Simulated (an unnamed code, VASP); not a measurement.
**MgO2: VASP beside the unnamed code**

The input POSCAR:

```
MgO2
1.0
    1.6267467757      0.9392026888      3.4001736457
   -1.6267467757      0.9392026888      3.4001736457
    0.0000000000     -1.8784053777      3.4001736457
Mg O
1 2
Direct
    0.0000000000      0.0000000000      0.0000000000
    0.4287860000      0.4287860000      0.4287860000
    0.5712140000      0.5712140000      0.5712140000
```

INCAR.step1

```
SYSTEM = MgO2
PREC = Accurate
ENCUT = 920
ISMEAR = 0
SIGMA = 0.05
LREAL = .FALSE.
LASPH = .TRUE.
NELM = 120
NBANDS = 18
GGA = PE
ALGO = Normal
EDIFF = 1E-5
LWAVE = .TRUE.
LCHARG = .FALSE.
GGA_COMPAT = .FALSE.
```

INCAR.step2

```
SYSTEM = MgO2
PREC = Accurate
ENCUT = 920
EDIFF = 1E-6
ISMEAR = 0
SIGMA = 0.05
LREAL = .FALSE.
LASPH = .TRUE.
NELM = 120
ALGO = Normal
ISIF = 2
LWAVE = .FALSE.
LCHARG = .TRUE.
METAGGA = R2SCAN
LMIXTAU = .TRUE.
LELF = .TRUE.
LVHAR = .TRUE.
NBANDS = 18
ISTART = 1
GGA_COMPAT = .FALSE.
```

The input KPOINTS:

```
Automatic mesh
0
G
  12 12 12
  0 0 0
```

Input for the unnamed code:

```yaml
crystal:
  lattice:
    - [1.6267467757, 0.9392026888, 3.4001736457]
    - [-1.6267467757, 0.9392026888, 3.4001736457]
    - [0.0, -1.8784053777, 3.4001736457]
  atoms:
    - { symbol: Mg, position: [0.0, 0.0, 0.0] }
    - { symbol: O, position: [0.428786, 0.428786, 0.428786] }
    - { symbol: O, position: [0.571214, 0.571214, 0.571214] }
basis:
  ecutwfc: 500
kpoints:
  mp_grid: { grid: [12, 12, 12] }
hamiltonian:
  xc: r2scan
scf:
  occupations: { method: gaussian, width: 0.05 }
output:
  forces: true
  stress: true
  eigenvalues: true
```

Alike in both runs: task single point; functional r2SCAN; k mesh 12 × 12 × 12; occupations gaussian, width 0.05 eV; no spin polarisation.

```csv
,VASP,unnamed code
version,VASP 6.6.1,unnamed code
potentials or method,"VASP PAW PBE potentials, release 64 (Mg_sv, O)","scalar-relativistic, plane waves, PAW"
plane-wave cutoff (eV),920,500
valence electrons in the cell,22,22
```

|  | VASP | unnamed code | unnamed code less VASP |
| --- | --- | --- | --- |
| gap on the k mesh at the Fermi level (eV) | 3.55 | 3.57 | +0.021 |
| least direct gap on the mesh (eV) | 3.55 | 3.57 | +0.021 |
| pressure (GPa) | -2.2 | -3.0 | -0.79 |
| traceless stress, the component that is largest in VASP (GPa) | 11.58 | 10.31 | -1.264 |
| rms of the force components (eV/Å) | 0.479 | 0.368 | -0.1107 |

VASP's potentials were made for PBE, not for r2SCAN. Atom by atom the forces differ by 0.111 eV/Å (rms over components). The functional is the same, so the differences come from potentials, cutoffs and numerics.

Cost of the runs:

- unnamed code: 5.4 s of wall time on 1 thread of an Intel Xeon 6975P-C (Granite Rapids), started by `dft run input.yaml --threads 1 --pin off --max-ram 2560MiB --backend cpu --events-out ev --progress --plain --runs-dir out`.

Each run was timed once on a shared host, so it is rough. A time includes anything else that the run computed. The unnamed code was a development build. These times show the scale of the cost.
